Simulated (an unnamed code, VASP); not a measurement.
## Two plane-wave programs on KF

INCAR

```
SYSTEM = KF
PREC = Accurate
ENCUT = 520
EDIFF = 1E-6
ISMEAR = -1
SIGMA = 0.02
LREAL = .False.
LASPH = .True.
NELM = 60
ALGO = Normal
ISIF = 2
LWAVE = .False.
LCHARG = .False.
GGA = PE
NBANDS = 24
```

The input KPOINTS:

```
Automatic mesh
0
Gamma
  6 6 6
  0 0 0
```

The input POSCAR:

```
KF
1.0
    4.4850022171      0.0000000000      0.0000000000
   -2.2425011086      3.8841258561      0.0000000000
    0.0000000000      0.0000000000      5.2712956397
K F
2 2
Direct
    0.3333333333      0.6666666667     -0.0625000000
    0.6666666667      0.3333333333      0.4375000000
    0.3333333333      0.6666666667      0.4375000000
    0.6666666667      0.3333333333      0.9375000000
```

Input for the unnamed code:

```yaml
crystal:
  lattice:
    - [4.4850022171, 0.0, 0.0]
    - [-2.2425011086, 3.8841258561, 0.0]
    - [0.0, 0.0, 5.2712956397]
  atoms:
    - { symbol: K, position: [0.3333333333, 0.6666666667, -0.0625] }
    - { symbol: K, position: [0.6666666667, 0.3333333333, 0.4375] }
    - { symbol: F, position: [0.3333333333, 0.6666666667, 0.4375] }
    - { symbol: F, position: [0.6666666667, 0.3333333333, 0.9375] }
kpoints:
  mp_grid: { grid: [6, 6, 6] }
  band_path:
    path:
      - [0.0, 0.0, 0.0]
      - [0.5, 0.0, 0.0]
      - [0.3333333333, 0.3333333333, 0.0]
      - [0.0, 0.0, 0.5]
      - [0.5, 0.0, 0.5]
      - [0.3333333333, 0.3333333333, 0.5]
    npoints: 1
hamiltonian:
  xc: pbe
scf:
  occupations: { method: fermi_dirac, width: 0.02 }
  n_extra_bands: 5
output:
  forces: true
  stress: true
  eigenvalues: true
```

Alike in both runs: task single point; functional PBE; k mesh 6 × 6 × 6; occupations fermi-dirac, width 0.02 eV; no spin polarisation.

|  | VASP | unnamed code |
| --- | --- | --- |
| version | VASP 6.6.1 | unnamed code |
| potentials or method | VASP PAW PBE potentials, release 64 (K_sv, F) | plane waves, PAW |
| plane-wave cutoff (eV) | 520 | 420 |
| valence electrons in the cell | 32 | 32 |

|  | VASP | unnamed code | unnamed code less VASP |
| --- | --- | --- | --- |
| gap on the k mesh at the Fermi level (eV) | 5.37 | 5.38 | +0.016 |
| pressure (GPa) | 1.3 | 1.2 | -0.02 |
| traceless stress, the component that is largest in VASP (GPa) | 0.31 | 0.29 | -0.020 |

The functional is the same, so the differences come from potentials, cutoffs and numerics.

Time and hardware:

|  | unnamed code | VASP |
| --- | --- | --- |
| wall time | 1.3 s | not given |
| run on | 4 threads | 1 core |
| processor | Arm Neoverse V1 | Intel Xeon Platinum 8488C (Sapphire Rapids) |
| launch command | `dft run input.yaml --threads 4 --pin off --max-ram 4608MiB --backend cpu --events-out ev --progress --plain --runs-dir out` | `mpirun -np 1 vasp_std > vasp.out` |

Each run was timed once on a shared host, so it is rough. A time includes anything else that the run computed. The unnamed code was a development build. These times show the scale of the cost.
